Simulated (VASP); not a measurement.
# Zn (P6_3/mmc) in VASP: notebook, part 2 of 2

VASP 6.6.1. Earlier steps stand in the parts before.

**4. Single point, PBEsol**

This run uses another cell than the first one, of 14.02 Å³/atom.

File INCAR:

```
PREC = Accurate
ENCUT = 500
EDIFF = 1E-6
ISMEAR = -1
SIGMA = 0.05
LREAL = False
LASPH = True
NELM = 120
ALGO = Normal
ISIF = 2
LWAVE = False
LCHARG = True
GGA = PS
LELF = True
LVHAR = True
NBANDS = 19
GGA_COMPAT = False
```

File KPOINTS:

```
Automatic mesh
0
Gamma
  14 14 7
```

File POSCAR:

```
Zn
1.0
    2.6396035486      0.0000000000      0.0000000000
   -1.3198017743      2.2859637290      0.0000000000
    0.0000000000      0.0000000000      4.6475333287
Zn
2
Direct
    0.3333333333      0.6666666667      0.2500000000
    0.6666666667      0.3333333333      0.7500000000
```

Potentials or basis: VASP PAW PBE potentials, release 64 (Zn).

Command:

```console
$ cat potpaw_PBE.64/Zn/POTCAR > POTCAR
$ mpirun -np 1 vasp_std > vasp.out
```

OUTCAR:

```text
PREC = Accurate
   ENCUT = 500
   EDIFF = 1E-6
   ISMEAR = -1
   LREAL = False
   LASPH = True
   NELM = 120
   ISIF = 2
   GGA = PS

 ion  position               nearest neighbor table
   1  0.333  0.667  0.250-   2 2.78   2 2.78   2 2.78   2 2.78   2 2.78   2 2.78
   2  0.667  0.333  0.750-   1 2.78   1 2.78   1 2.78   1 2.78   1 2.78   1 2.78

  LATTYP: Found a hexagonal cell.
 ALAT       =     2.6396035486
 C/A-ratio  =     1.7606936963

  Lattice vectors:

[... 715 lines left out ...]
 [... further k-points ...]

------------------------ aborting loop because EDIFF is reached ----------------------------------------

  FORCE on cell =-STRESS in cart. coord.  units (eV):
  Direction    XX          YY          ZZ          XY          YZ          ZX
  --------------------------------------------------------------------------------------
  -------------------------------------------------------------------------------------
  Total        0.0920354      0.0920354      0.0614998     -0.0000000     -0.0000000      0.0000000
  in kB        5.2581733      5.2581733      3.5136088     -0.0000000     -0.0000000      0.0000000
  external PRESSURE =       4.6766518 kB  Pullay stress =       0.0000000 kB

 VOLUME and BASIS-vectors are now :
 -----------------------------------------------------------------------------
  energy-cutoff  :      500.00
  volume of cell :       28.04
      direct lattice vectors                 reciprocal lattice vectors
     2.639603549  0.000000000  0.000000000     0.378844770  0.218726130  0.000000000
    -1.319801774  2.285963729  0.000000000     0.000000000  0.437452260  0.000000000
     0.000000000  0.000000000  4.647533329     0.000000000  0.000000000  0.215167903

 POSITION                                       TOTAL-FORCE (eV/Angst)
 -----------------------------------------------------------------------------------
     -0.00000      1.52398      1.16188        -0.000000      0.000000      0.000000
      1.31980      0.76199      3.48565         0.000000     -0.000000      0.000000
 -----------------------------------------------------------------------------------
    total drift:                               -0.000000      0.000000      0.000000

  FREE ENERGIE OF THE ION-ELECTRON SYSTEM (eV)
  ---------------------------------------------------
  free  energy   TOTEN  =        -3.1717110477 eV

  energy  without entropy=       -3.1694640170  energy(sigma->0) =       -3.17058753
```

Wall time 30 s (1 thread of Intel Xeon 8481C, shared host); peak memory 0.16 GiB.

What came out:

```
Free energy            : -3.1717 eV
Pressure               : 0.5 GPa
Band gap on the k mesh : zero (bands 12 and 13 overlap by 3.70 eV)
```

Stress tensor (GPa, compression positive):
```
0.53 0.00 0.00
0.00 0.53 0.00
0.00 0.00 0.35
```

Caveat: the PAW data sets were made with another functional, which shifts forces and pressure a little.

**5. Relaxation of the atoms, PBEsol**

This run uses another cell than the first one, of 15.02 Å³/atom.

File INCAR:

```
ALGO = Normal
EDIFF = 1E-7
EDIFFG = -0.015
ENCUT = 450
GGA = PS
GGA_COMPAT = F
IBRION = 2
ISIF = 2
ISMEAR = -1
LASPH = T
LCHARG = F
LREAL = F
LWAVE = F
NELM = 120
NELMIN = 4
NSW = 80
PREC = Accurate
SIGMA = 0.05
```

File KPOINTS:

```
k-points
0
Gamma
  14 14 7
```

File POSCAR:

```
Zn
1.0
    2.6520799970      0.0000000000      0.0000000000
   -1.3260399985      2.2967686502      0.0000000000
    0.0000000000      0.0000000000      4.9326701367
Zn
2
Direct
    0.3333333333      0.6666666667      0.2500000000
    0.6666666667      0.3333333333      0.7500000000
```

Potentials or basis: VASP PAW PBE potentials, release 64 (Zn).

Command:

```console
$ cat potpaw_PBE.64/Zn/POTCAR > POTCAR
$ mpirun -np 1 vasp_std > vasp.out
```

OUTCAR:

```text
EDIFF = 1E-7
   EDIFFG = -0.015
   ENCUT = 450
   GGA = PS
   IBRION = 2
   ISIF = 2
   ISMEAR = -1
   LASPH = T
   LREAL = F
   NELM = 120
   NELMIN = 4
   NSW = 80
   PREC = Accurate

 ion  position               nearest neighbor table
   1  0.333  0.667  0.250-   2 2.90   2 2.90   2 2.90   2 2.90   2 2.90   2 2.90
   2  0.667  0.333  0.750-   1 2.90   1 2.90   1 2.90   1 2.90   1 2.90   1 2.90

  LATTYP: Found a hexagonal cell.
 ALAT       =     2.6520799970
 C/A-ratio  =     1.8599250936

  Lattice vectors:
[... 647 lines left out ...]

  FORCE on cell =-STRESS in cart. coord.  units (eV):
  Direction    XX          YY          ZZ          XY          YZ          ZX
  --------------------------------------------------------------------------------------
  -------------------------------------------------------------------------------------
  Total       -0.7654521     -0.7654521     -0.9420605      0.0000000      0.0000000      0.0000000
  in kB      -40.8171469    -40.8171469    -50.2346547      0.0000000      0.0000000      0.0000000
  external PRESSURE =     -43.9563162 kB  Pullay stress =       0.0000000 kB

 VOLUME and BASIS-vectors are now :
 -----------------------------------------------------------------------------
  energy-cutoff  :      450.00
  volume of cell :       30.05
      direct lattice vectors                 reciprocal lattice vectors
     2.652079997  0.000000000  0.000000000     0.377062532  0.217697155  0.000000000
    -1.326039998  2.296768650  0.000000000     0.000000000  0.435394309  0.000000000
     0.000000000  0.000000000  4.932670137     0.000000000  0.000000000  0.202729956

 POSITION                                       TOTAL-FORCE (eV/Angst)
 -----------------------------------------------------------------------------------
     -0.00000      1.53118      1.23317         0.000000     -0.000000     -0.000000
      1.32604      0.76559      3.69950        -0.000000      0.000000      0.000000
 -----------------------------------------------------------------------------------
    total drift:                               -0.000000      0.000000     -0.000000

  FREE ENERGIE OF THE ION-ELECTRON SYSTEM (eV)
  ---------------------------------------------------
  free  energy   TOTEN  =        -3.1416302309 eV

  energy  without entropy=       -3.1370593877  energy(sigma->0) =       -3.13934481

 reached required accuracy - stopping structural energy minimisation
```

CONTCAR:

```text
Zn
   1.00000000000000
     2.6520799970000000    0.0000000000000000    0.0000000000000000
    -1.3260399985000000    2.2967686502000002    0.0000000000000000
     0.0000000000000000    0.0000000000000000    4.9326701366999997
  Zn
     2
Direct
     0.3333333332999970    0.6666666667000030    0.2500000000000000
     0.6666666667000030    0.3333333332999970    0.7500000000000000

  0.00000000E+00  0.00000000E+00  0.00000000E+00
  0.00000000E+00  0.00000000E+00  0.00000000E+00
```

It took 46 s on 1 thread of Oxide Virtual Turin-like, shared host; peak memory 0.11 GiB.

Results:

| Item | Value |
| --- | --- |
| Free energy | -3.1416 eV |
| Pressure after relaxing | -4.4 GPa |
| Band gap on the k mesh | zero (bands 12 and 13 overlap by 4.47 eV) |

Stress tensor (GPa, compression positive):
```
-4.08  0.00  0.00
 0.00 -4.08  0.00
 0.00  0.00 -5.02
```

Final structure:
```yaml
crystal:
  lattice:
    - [2.65208, 0.00000, 0.00000]
    - [-1.32604, 2.29677, 0.00000]
    - [0.00000, 0.00000, 4.93267]
  atoms:
    - { symbol: Zn, position: [0.33333, 0.66667, 0.25000] }
    - { symbol: Zn, position: [0.66667, 0.33333, 0.75000] }
```

Levels at points of the mesh, in eV from the Fermi level:
| k point | band 8 | band 9 | band 10 | band 11 | band 12 | band 13 | band 14 | band 15 | band 16 |
| --- | --- | --- | --- | --- | --- | --- | --- | --- | --- |
| (0.00, 0.00, 0.00) | -7.25 | -7.25 | -7.03 | -7.03 | -3.68 | -3.01 | 13.70 | 17.36 | 17.64 |
| (0.50, 0.00, 0.00) | -7.05 | -6.85 | -6.83 | -2.84 | -2.13 | 2.67 | 3.58 | 4.19 | 5.77 |

Caveat: the PAW data sets were made with another functional, which shifts forces and pressure a little.

**6. Overview**

| task | cell | cutoff (eV) | gap on the mesh (eV) | pressure (GPa) |
| --- | --- | --- | --- | --- |
| single point | a = 2.688, b = 2.688, c = 4.999 Å, angles 90.0, 90.0, 120.0°, 2 atoms | 500 | none | -6.6 |
| relaxation of cell and atoms | relaxed from a = 2.670, b = 2.670, c = 4.966 Å, angles 90.0, 90.0, 120.0°, 2 atoms | 500 | none | 0.0 |
| single point | a = 2.640, b = 2.640, c = 4.648 Å, angles 90.0, 90.0, 120.0°, 2 atoms | 500 | none | 0.5 |
| relaxation of the atoms | atoms relaxed from a = 2.652, b = 2.652, c = 4.933 Å, angles 90.0, 90.0, 120.0°, 2 atoms | 450 | none | -4.4 |

Alike in all rows: level PBEsol; potentials or basis VASP PAW PBE potentials, release 64 (Zn); no spin polarisation; k mesh 14 × 14 × 7; smearing fermi-dirac 0.05 eV.

Caveats: the PAW data sets were made with another functional, which shifts forces and pressure a little; the cell stands under tension (at least some runs).

Absolute energies hang on the potentials; compare differences alone.
